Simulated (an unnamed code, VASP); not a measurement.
## One calculation of Sr2YTlO6, two programs

```xyz
10
Lattice="0.0000 5.9380 0.0000 5.9380 0.0000 0.0000 2.9690 2.9690 -4.2242" Properties=species:S:1:pos:R:3 pbc="T T T"
O     2.9690    2.9690   -2.1746
O     5.9380    5.9380   -2.0496
O     1.5967    1.2986    0.0000
O     4.6393    1.5967    0.0000
O     4.3413    4.6393    0.0000
O     1.2986    4.3413    0.0000
Tl    2.9690    2.9690    0.0000
Y     0.0000    0.0000    0.0000
Sr    2.9690    5.9380   -2.1121
Sr    5.9380    2.9690   -2.1121
```

Alike in both runs: task single point; functional r2SCAN; k mesh 6 × 6 × 6; no spin polarisation.

```csv
,VASP,unnamed code
version,VASP 6.6.1,unnamed code
potentials or method,"VASP PAW PBE potentials, release 64 (O, Tl_d, Y_sv, Sr_sv)",PAW plane waves
plane-wave cutoff (eV),520,500
occupations,"fermi-dirac, width 0.1 eV",fermi-dirac
valence electrons in the cell,80,80
```

The unnamed code gave:

| Quantity | Value |
| --- | --- |
| pressure (GPa) | 4.9 |
| rms of the force components (eV/Å) | 1.069 |

Q: Estimate VASP's values.

A: Pressure (GPa): 5.3; rms of the force components (eV/Å): 1.062.

VASP's potentials were made for PBE, not for r2SCAN.

Neither program's run includes spin-orbit coupling.
